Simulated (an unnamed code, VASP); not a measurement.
## Two plane-wave programs on MgH14C2S2N2O10

```
CELL_PARAMETERS angstrom
6.64570 -0.13942 -0.10094
1.11198 6.91364 -0.06256
2.00929 1.41782 6.75245
ATOMIC_POSITIONS crystal
Mg 0.91970 0.55962 0.00653
H 0.73680 0.12705 0.13602
H 0.26852 0.87430 0.86697
H 0.57542 0.94493 0.19173
H 0.43392 0.05109 0.81050
H 0.79614 0.91140 0.28263
H 0.21190 0.09203 0.71916
H 0.42219 0.19281 0.37882
H 0.57249 0.79877 0.62105
H 0.64715 0.15757 0.47691
H 0.34370 0.84441 0.52856
H 0.94712 0.75076 0.62679
H 0.83943 0.89883 0.77560
H 0.55827 0.54224 0.28876
H 0.74490 0.51803 0.39574
C 0.54558 0.08416 0.42259
C 0.45241 0.91275 0.57931
S 0.20315 0.71479 0.24195
S 0.82560 0.27574 0.74988
N 0.67265 0.01151 0.24630
N 0.33398 0.98832 0.75649
O 0.91012 0.76339 0.76728
O 0.71534 0.54646 0.26308
O 0.31590 0.54078 0.34202
O 0.70286 0.44503 0.65709
O 0.00097 0.76847 0.37742
O 0.02716 0.22779 0.61678
O 0.33299 0.88452 0.16494
O 0.70125 0.09733 0.82308
O 0.15154 0.66464 0.06388
O 0.86902 0.31860 0.93623
```

Alike in both runs: functional PBE; dispersion D3(BJ); k mesh 4 × 4 × 4; occupations gaussian, width 0.02 eV; no spin polarisation.

The unnamed code relaxed the structure, and its values are those at the end. VASP's run is a single point on that final structure, the one shown.

|  | VASP | unnamed code |
| --- | --- | --- |
| version | VASP 6.6.1 | unnamed code |
| potentials or method | VASP PAW PBE potentials, release 64 (Mg, H, C, S, N, O) | scalar-relativistic, plane waves, PAW |
| plane-wave cutoff (eV) | 520 | 420 |
| valence electrons in the cell | 106 | 114 |

|  | VASP | unnamed code | unnamed code less VASP |
| --- | --- | --- | --- |
| gap on the k mesh at the Fermi level (eV) | 5.03 | 5.04 | +0.005 |
| least direct gap on the mesh (eV) | 5.12 | 5.13 | +0.006 |
| pressure (GPa) | -0.6 | 0.0 | +0.58 |
| rms of the force components (eV/Å) | 0.059 | 0.010 | -0.0486 |

VASP's potentials hold 106 valence electrons a cell and the unnamed code's 114, so a difference there can come from the potentials and not from the codes.

Time and hardware:

- unnamed code: 184 s of wall time on 8 threads of an Arm Neoverse V1, started by `dft run input.yaml --threads 8 --pin off --max-ram 16384MiB --backend cpu --events-out ev --progress --plain --runs-dir out`.

Each run was timed once on a host shared with other jobs, which can slow it. The unnamed code's time covers its whole relaxation, of 10 steps. The unnamed code was a development build.
